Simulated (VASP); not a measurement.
Here is a VASP 6.6.1 calculation.

File INCAR:

```
PREC = Accurate
ENCUT = 500
EDIFF = 1E-7
ISMEAR = 0
SIGMA = 0.02
LREAL = F
LASPH = T
NELM = 120
ALGO = Normal
ISIF = 3
LWAVE = F
LCHARG = F
GGA = PS
IBRION = 2
NSW = 100
EDIFFG = -0.002
GGA_COMPAT = F
NELMIN = 4
```

Contents of KPOINTS:

```
Automatic mesh
0
Gamma
  8 8 8
```

Contents of POSCAR:

```
Si
1.0
    0.0000000000      2.7218511900      2.7218511900
    2.7218511900      0.0000000000      2.7218511900
    2.7218511900      2.7218511900      0.0000000000
Si
2
Direct
    0.0000000000      0.0000000000      0.0000000000
    0.2500000000      0.2500000000      0.2500000000
```

Potentials or basis: VASP PAW PBE potentials, release 64 (Si).

Command:

```console
$ cat potpaw_PBE.64/Si/POTCAR > POTCAR
$ mpirun -np 1 vasp_std > vasp.out
```

**Question.** Predict the space group after relaxing (to 0.1 Å).

**Answer.** Fd-3m (No. 227).

**Question.** What does it give for the relaxed volume?

**Answer.** 20.08 Å³/atom.

**Question.** What does it give for the band gap on the k mesh?

**Answer.** 0.51 eV (least direct gap 2.52 eV).

**Question.** Predict the relaxed cell.

**Answer.** a = 3.844 Å, b = 3.844 Å, c = 3.844 Å, α = 60.00°, β = 60.00°, γ = 60.00°.

Step by step:
```csv
step,energy change (eV),largest force (eV/Å),pressure (GPa),volume (Å³)
1,0.0000,0.0000,-0.40,40.33
2,-0.0001,0.0000,0.29,40.03
3,-0.0002,0.0000,0.01,40.15
```

Caveat: the PAW data sets were made with another functional, which shifts forces and pressure a little. A k mesh can miss the band edges.

Timing: the PBEsol cell relaxation behind this (2 atoms in its input) needed 17 s of wall time on one MPI rank of Intel Xeon 6975P-C (Granite Rapids). The host was shared with other jobs, which can slow a run.
